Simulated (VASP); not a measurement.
A run of VASP 6.6.1 is set up as follows.

The input INCAR:

```
ALGO     = Normal         # electronic algorithm
EDIFF    = 1E-7           # SCF threshold, eV
ENCUT    = 520            # plane-wave cutoff, eV
GGA      = PE             # functional
ISIF     = 2              # what is computed and relaxed
ISMEAR   = -1             # smearing method
ISPIN    = 2              # spin polarisation
LASPH    = T              # aspherical terms in the spheres
LCHARG   = T              # write CHGCAR
LELF     = T              # ELF
LMAXMIX  = 6              # l up to which the mixer works
LORBIT   = 11             # projections on sites
LREAL    = F              # projectors in reciprocal space
LVHAR    = T            
LWAVE    = F              # write WAVECAR
MAGMOM   = 8.5 0          # initial moments
NELM     = 150            # most SCF steps
PREC     = Accurate       # precision mode
SIGMA    = 0.05           # smearing width, eV
```

KPOINTS

```
k-points
0
Gamma
  8 8 8
```

The input POSCAR:

```
CmAs
1.0
    0.0000000000      2.9505000000      2.9505000000
    2.9505000000      0.0000000000      2.9505000000
    2.9505000000      2.9505000000      0.0000000000
Cm As
1 1
Direct
    0.5000000000      0.5000000000      0.5000000000
    0.0000000000      0.0000000000      0.0000000000
```

Potentials or basis: VASP PAW PBE potentials, release 64 (Cm, As).

The run is started by

```console
$ cat potpaw_PBE.64/Cm/POTCAR potpaw_PBE.64/As/POTCAR > POTCAR
$ mpirun -np 1 vasp_std > vasp.out
```

(1) What does it give for the site moments?

(2) Predict the net moment.

Results:

(1) Cm +6.74; As -0.09 μB.

(2) 6.97 μB per cell.

Caveat: the magnetic or orbital state may not be the lowest.

The PBE single point behind this (2 atoms in its input) took 47 s of wall time on one MPI rank of Intel Xeon 6975P-C (Granite Rapids). The host was shared with other jobs.
